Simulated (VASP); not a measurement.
# Al4FeCo3 (P4/mmm) in VASP: further runs

Runs on Al4FeCo3. Level: PBE. Tasks: single point.

Everything below comes from runs of VASP 6.6.1. Logs are shortened: lines on timing, memory, paths and dates and some standing lists are left out, and cuts for length are marked.

### Step 1. The cell of the first run

Symmetry: P4/mmm, No. 123, tetragonal system. Conventional cell: a = 4.036 Å, b = 4.036 Å, c = 5.711 Å, α = 90.00°, β = 90.00°, γ = 90.00°. Within 3.3 Å of Al (site symmetry 2mm) lie 2 Fe at 2.46 Å and 6 Co at 2.46 to 2.48 Å and 6 Al at 2.82 to 2.89 Å. Within 3.3 Å of Fe (site symmetry 4/mmm) lie 8 Al at 2.46 Å and 6 Co at 2.85 to 2.86 Å. Co (site symmetry 4/mmm) has 8 Al at 2.48 Å and 4 Co at 2.85 Å and 2 Fe at 2.86 Å within 3.3 Å. Within 3.3 Å of Co (site symmetry 4/mmm) lie 8 Al at 2.48 Å and 6 Co at 2.85 to 2.86 Å. Within 3.3 Å of Co (site symmetry 4/mmm) lie 8 Al at 2.46 Å and 4 Fe at 2.85 Å and 2 Co at 2.86 Å.

### Step 2. Single point, PBE

INCAR reads:

```
ALGO     = Fast           # electronic algorithm
EDIFF    = 1E-7           # SCF threshold, eV
ENCUT    = 520            # plane-wave cutoff, eV
GGA      = PE             # functional
ISIF     = 2              # what is computed and relaxed
ISMEAR   = 0              # smearing method
LASPH    = True           # aspherical terms in the spheres
LCHARG   = False          # write CHGCAR
LREAL    = False          # projectors in reciprocal space
LWAVE    = False          # write WAVECAR
NBANDS   = 34             # bands
NELM     = 100            # most SCF steps
PREC     = Accurate       # precision mode
SIGMA    = 0.1            # smearing width, eV
```

KPOINTS reads:

```
k-points
0
Gamma
  10 10 8
```

POSCAR reads:

```
Al4FeCo3
1.0
    4.0361278953      0.0000000000      0.0000000000
    0.0000000000      4.0361278953      0.0000000000
    0.0000000000      0.0000000000      5.7113200556
Al Fe Co
4 1 3
Direct
    0.0000000000      0.5000000000      0.7471944327
    0.0000000000      0.5000000000      0.2528055673
    0.5000000000      0.0000000000      0.7471944327
    0.5000000000      0.0000000000      0.2528055673
    0.0000000000      0.0000000000      0.5000000000
    0.0000000000      0.0000000000      0.0000000000
    0.5000000000      0.5000000000      0.0000000000
    0.5000000000      0.5000000000      0.5000000000
```

Potentials or basis: VASP PAW PBE potentials, release 64 (Al, Fe, Co).

On the command line:

```sh
$ cat potpaw_PBE.64/Al/POTCAR potpaw_PBE.64/Fe/POTCAR potpaw_PBE.64/Co/POTCAR > POTCAR
$ mpirun -np 1 vasp_std > vasp.out
```

OUTCAR:

```text
EDIFF = 1E-7
   ENCUT = 520
   GGA = PE
   ISIF = 2
   ISMEAR = 0
   LASPH = True
   LREAL = False
   NELM = 100
   PREC = Accurate

 ion  position               nearest neighbor table
   1  0.000  0.500  0.747-   5 2.46   8 2.46   5 2.46   8 2.46   7 2.48   6 2.48   7 2.48   6 2.48
                             2 2.82   3 2.85   3 2.85   3 2.85   3 2.85   2 2.89
   2  0.000  0.500  0.253-   5 2.46   8 2.46   5 2.46   8 2.46   7 2.48   6 2.48   7 2.48   6 2.48
                             1 2.82   4 2.85   4 2.85   4 2.85   4 2.85   1 2.89
   3  0.500  0.000  0.747-   5 2.46   8 2.46   8 2.46   5 2.46   7 2.48   7 2.48   6 2.48   6 2.48
                             4 2.82   1 2.85   1 2.85   1 2.85   1 2.85   4 2.89
   4  0.500  0.000  0.253-   5 2.46   8 2.46   8 2.46   5 2.46   7 2.48   7 2.48   6 2.48   6 2.48
                             3 2.82   2 2.85   2 2.85   2 2.85   2 2.85   3 2.89
   5  0.000  0.000  0.500-   1 2.46   2 2.46   3 2.46   4 2.46   1 2.46   2 2.46   3 2.46   4 2.46
                             8 2.85   8 2.85   8 2.85   8 2.85   6 2.86   6 2.86
   6  0.000  0.000  0.000-   1 2.48   2 2.48   3 2.48   4 2.48   1 2.48   2 2.48   3 2.48   4 2.48
                             7 2.85   7 2.85   7 2.85   7 2.85   5 2.86   5 2.86
   7  0.500  0.500  0.000-   1 2.48   2 2.48   3 2.48   4 2.48   3 2.48   4 2.48   1 2.48   2 2.48
                             6 2.85   6 2.85   6 2.85   6 2.85   8 2.86   8 2.86
   8  0.500  0.500  0.500-   1 2.46   2 2.46   3 2.46   4 2.46   3 2.46   4 2.46   1 2.46   2 2.46
                             5 2.85   5 2.85   5 2.85   5 2.85   7 2.86   7 2.86

  LATTYP: Found a simple tetragonal cell.
 ALAT       =     4.0361278953
 C/A-ratio  =     1.4150493254

  Lattice vectors:

 A1 = (   4.0361278953,   0.0000000000,   0.0000000000)
 A2 = (   0.0000000000,   4.0361278953,   0.0000000000)
 A3 = (   0.0000000000,   0.0000000000,   5.7113200556)

Analysis of symmetry for initial positions (statically):
=====================================================================
 Subroutine PRICEL returns:
 Original cell was already a primitive cell.

 Routine SETGRP: Setting up the symmetry group for a
 simple tetragonal supercell.

 Subroutine GETGRP returns: Found 16 space group operations
 (whereof 16 operations were pure point group operations)
 out of a pool of 16 trial point group operations.

The static configuration has the point symmetry D_4h.

Analysis of symmetry for dynamics (positions and initial velocities):
=====================================================================
 Subroutine PRICEL returns:
 Original cell was already a primitive cell.

 Routine SETGRP: Setting up the symmetry group for a
 simple tetragonal supercell.

 Subroutine GETGRP returns: Found 16 space group operations
 (whereof 16 operations were pure point group operations)
[... 126 lines left out ...]
   NUPDOWN=      -1.0000    fix difference up-down
   EMIN   =  10.00;   EMAX   =-10.00  energy-range for DOS
   EFERMI =   0.00;   METHOD = LEGACY
   ISMEAR =     0;   SIGMA  =   0.10  broadening in eV -4-tet -1-fermi 0-gaus
   EFERMI_NEDOS =   21; number of points for ismear=-14 and -15
   IALGO  =     68    algorithm
   IMIX   =      4    mixing-type and parameters
     AMIX     =   0.40;   BMIX     =  1.00
     AMIX_MAG =   1.60;   BMIX_MAG =  1.00
  volume/ion in A,a.u.               =      11.63        78.48
  Fermi-wavevector in a.u.,A,eV,Ry     =   1.303823  2.463868 23.129288  1.699955
  Thomas-Fermi vector in A             =   2.434800
   LORBIT       =      0    0 simple, 1 ext, 2 COOP (PROOUT), +10 PAW based schemes
   GGA     = PE    functional components
   LHFCALC =     F    Hartree Fock is set to
   AEXX    =    0.0000 exact exchange contribution
   IVDW    =     0    specifies the selected vdW correction
   LEPSILON=     F    determine dielectric tensor
   LRPA    =     F    only Hartree local field effects (RPA)
 non-spin polarized calculation
 RMM-DIIS sequential band-by-band and
 Gauss-broadening in eV      SIGMA  =   0.10
  energy-cutoff  :      520.00
  volume of cell :       93.04
 maximum number of plane-waves:      2566
   NGX = 15   NGY = 15   NGZ = 21

 number of electron      46.9999989 magnetization

 Free energy of the ion-electron system (eV)
  ---------------------------------------------------
  ext. energy  EPLUGINS =         0.00000000
  ---------------------------------------------------
  free energy    TOTEN  =       -48.74789314 eV

  energy without entropy =      -48.73423707  energy(sigma->0) =      -48.74106510

 E-fermi :   9.7024     XC(G=0): -12.2410

 val. band max:        9.7013030984   @ k =   0.5000   0.0000   0.0000
 cond. band min:       9.7090289295   @ k =   0.1000   0.0000   0.2500
 fundamental gap:      0.0077258311
 Fermi energy:         9.7024196939

 k-point     1 :       0.0000    0.0000    0.0000
  band No.  band energies     occupation
      1      -0.9719      2.00000
      2       3.2857      2.00000
      3       3.4728      2.00000
      4       4.8037      2.00000
      5       6.1330      2.00000
      6       6.1330      2.00000
[... 877 lines left out ...]
     33      15.0359      0.00000
     34      15.9355      0.00000

 [... further k-points ...]

------------------------ aborting loop because EDIFF is reached ----------------------------------------

  FORCE on cell =-STRESS in cart. coord.  units (eV):
  Direction    XX          YY          ZZ          XY          YZ          ZX
  --------------------------------------------------------------------------------------
  -------------------------------------------------------------------------------------
  Total       -0.0272512     -0.0272512     -0.0402530      0.0000000      0.0000000      0.0000000
  in kB       -0.4692781     -0.4692781     -0.6931747      0.0000000      0.0000000      0.0000000
  external PRESSURE =      -0.5439103 kB  Pullay stress =       0.0000000 kB

 VOLUME and BASIS-vectors are now :
 -----------------------------------------------------------------------------
  energy-cutoff  :      520.00
  volume of cell :       93.04
      direct lattice vectors                 reciprocal lattice vectors
     4.036127895  0.000000000  0.000000000     0.247762218  0.000000000  0.000000000
     0.000000000  4.036127895  0.000000000     0.000000000  0.247762218  0.000000000
     0.000000000  0.000000000  5.711320056     0.000000000  0.000000000  0.175090870

 POSITION                                       TOTAL-FORCE (eV/Angst)
 -----------------------------------------------------------------------------------
      0.00000      2.01806      4.26747        -0.000000     -0.000000      0.009698
      0.00000      2.01806      1.44385         0.000000     -0.000000     -0.009698
      2.01806      0.00000      4.26747         0.000000      0.000000      0.009698
      2.01806      0.00000      1.44385        -0.000000     -0.000000     -0.009698
      0.00000      0.00000      2.85566         0.000000      0.000000      0.000000
      0.00000      0.00000      0.00000         0.000000      0.000000      0.000000
      2.01806      2.01806      0.00000         0.000000      0.000000      0.000000
      2.01806      2.01806      2.85566         0.000000      0.000000      0.000000
 -----------------------------------------------------------------------------------
    total drift:                                0.000000      0.000000      0.000000

  FREE ENERGIE OF THE ION-ELECTRON SYSTEM (eV)
  ---------------------------------------------------
  free  energy   TOTEN  =       -48.7478931369 eV

  energy  without entropy=      -48.7342370687  energy(sigma->0) =      -48.74106510
```

OSZICAR:

```text
N       E                     dE             d eps       ncg     rms          rms(c)
DAV:   1     0.301466556971E+03    0.30147E+03   -0.18674E+04  7140   0.148E+03
DAV:   2    -0.341446374646E+02   -0.33561E+03   -0.31633E+03  7140   0.331E+02
DAV:   3    -0.549539077728E+02   -0.20809E+02   -0.19017E+02  7882   0.104E+02
[... 13 lines left out ...]
RMM:  17    -0.487478849511E+02    0.13630E-04   -0.40567E-04  9126   0.135E-01    0.436E-02
RMM:  18    -0.487478962134E+02   -0.11262E-04   -0.13170E-04  9732   0.547E-02    0.250E-02
RMM:  19    -0.487478922591E+02    0.39543E-05   -0.24440E-05  8199   0.382E-02    0.184E-02
RMM:  20    -0.487478930735E+02   -0.81438E-06   -0.13089E-05 10372   0.177E-02    0.611E-03
RMM:  21    -0.487478930898E+02   -0.16365E-07   -0.14340E-06  8799   0.669E-03    0.413E-03
RMM:  22    -0.487478931369E+02   -0.47040E-07   -0.33281E-07  5619   0.462E-03
   1 F= -.48747893E+02 E0= -.48741065E+02  d E =-.136561E-01
```

stdout:

```text
POSCAR found type information on POSCAR AlFeCo
 POSCAR found :  3 types and       8 ions
 scaLAPACK will be used
 LDA part: xc-table for (Slater+PW92), standard interpolation
 POSCAR, INCAR and KPOINTS ok, starting setup
 FFT: planning ... GRIDC
 FFT: planning ... GRID_SOFT
 FFT: planning ... GRID
 WAVECAR not read
 entering main loop
```

It took 7.8 min on 1 thread of Intel Xeon Platinum 8259CL at 2.50GHz (Skylake/Cascade Lake), shared host; peak memory 0.41 GiB.

Results:

| Property | Result |
| --- | --- |
| Free energy | -48.7479 eV |
| Pressure | -0.1 GPa |
| Largest force | 0.010 eV/Å |
| Band gap on the k mesh | zero (an odd number of electrons rules out a gap without spin polarisation) |

Forces in eV/Å, atoms in the order of the input:
```
Al   0.000  0.000  0.010
Al   0.000  0.000 -0.010
Al   0.000  0.000  0.010
Al   0.000  0.000 -0.010
Fe   0.000  0.000  0.000
Co   0.000  0.000  0.000
Co   0.000  0.000  0.000
Co   0.000  0.000  0.000
```

Caveat: the run has no spin polarisation. Spin polarisation is off, so any magnetic state and its effect on volume and gap are missing.

### Step 3. Single point, PBE

This run uses another cell than the first one, of 11.66 Å³/atom.

INCAR reads:

```
SYSTEM = Al4FeCo3
PREC     = Accurate       ! precision mode
ENCUT    = 520            ! plane-wave cutoff, eV
EDIFF    = 1E-6           ! SCF threshold, eV
ISMEAR   = -1             ! smearing method
SIGMA    = 0.15           ! smearing width, eV
LREAL    = .FALSE.        ! projectors in reciprocal space
LASPH    = .TRUE.         ! aspherical terms in the spheres
NELM     = 80             ! most SCF steps
ALGO     = Fast           ! electronic algorithm
ISIF     = 2              ! what is computed and relaxed
LWAVE    = .FALSE.        ! write WAVECAR
LCHARG   = .FALSE.        ! write CHGCAR
GGA      = PE             ! functional
NBANDS   = 34             ! bands
```

KPOINTS reads:

```
regular mesh
0
G
  10 10 8
  0 0 0
```

POSCAR reads:

```
Al4FeCo3
1.0
    4.0389818480      0.0000000000      0.0000000000
    0.0000000000      4.0389818480      0.0000000000
    0.0000000000      0.0000000000      5.7160129346
Al Fe Co
4 1 3
Direct
    0.0000000000      0.5000000000      0.7481884718
    0.0000000000      0.5000000000      0.2518115282
    0.5000000000      0.0000000000      0.7481884718
    0.5000000000      0.0000000000      0.2518115282
    0.0000000000      0.0000000000      0.5000000000
    0.0000000000      0.0000000000      0.0000000000
    0.5000000000      0.5000000000      0.0000000000
    0.5000000000      0.5000000000      0.5000000000
```

Potentials or basis: VASP PAW PBE potentials, release 64 (Al, Fe, Co).

On the command line:

```sh
$ cat potpaw_PBE.64/Al/POTCAR potpaw_PBE.64/Fe/POTCAR potpaw_PBE.64/Co/POTCAR > POTCAR
$ mpirun -np 1 vasp_std > vasp.out
```

It took 8.7 min on 1 thread of Intel Xeon Platinum 8259CL at 2.50GHz (Skylake/Cascade Lake), shared host; peak memory 0.42 GiB.

The run converged. Its results:

```
Free energy            : -48.8705 eV
Pressure               : -0.1 GPa
Band gap on the k mesh : zero (an odd number of electrons rules out a gap without spin polarisation)
```

Forces in eV/Å, atoms in the order of the input:
```
Al   0.000  0.000  0.003
Al   0.000  0.000 -0.003
Al   0.000  0.000  0.003
Al   0.000  0.000 -0.003
Fe   0.000  0.000  0.000
Co   0.000  0.000  0.000
Co   0.000  0.000  0.000
Co   0.000  0.000  0.000
```

Levels at points of the mesh, in eV from the Fermi level:
```tsv
k point	band 20	band 21	band 22	band 23	band 24	band 25	band 26	band 27	band 28	band 29
(0.00, 0.00, 0.00)	-0.38	-0.21	-0.01	0.13	0.44	0.67	2.71	2.71	2.71	2.86
(0.50, 0.00, 0.00)	-0.89	-0.88	-0.62	-0.37	-0.10	0.47	0.86	1.96	2.15	3.65
(0.50, 0.50, 0.00)	-1.12	-1.12	-0.81	-0.28	-0.28	0.03	0.18	0.63	0.71	2.84
(0.00, 0.00, 0.50)	-0.23	-0.01	0.43	0.48	0.48	0.62	0.62	1.77	1.98	2.71
(0.50, 0.00, 0.50)	-1.34	-1.07	-1.07	-1.06	-0.84	3.19	3.22	3.25	3.26	3.30
(0.50, 0.50, 0.50)	-0.92	-0.92	-0.84	-0.56	-0.56	0.32	0.33	0.66	0.87	5.64
```

Caveat: the run has no spin polarisation. Spin polarisation is off, so any magnetic state and its effect on volume and gap are missing.
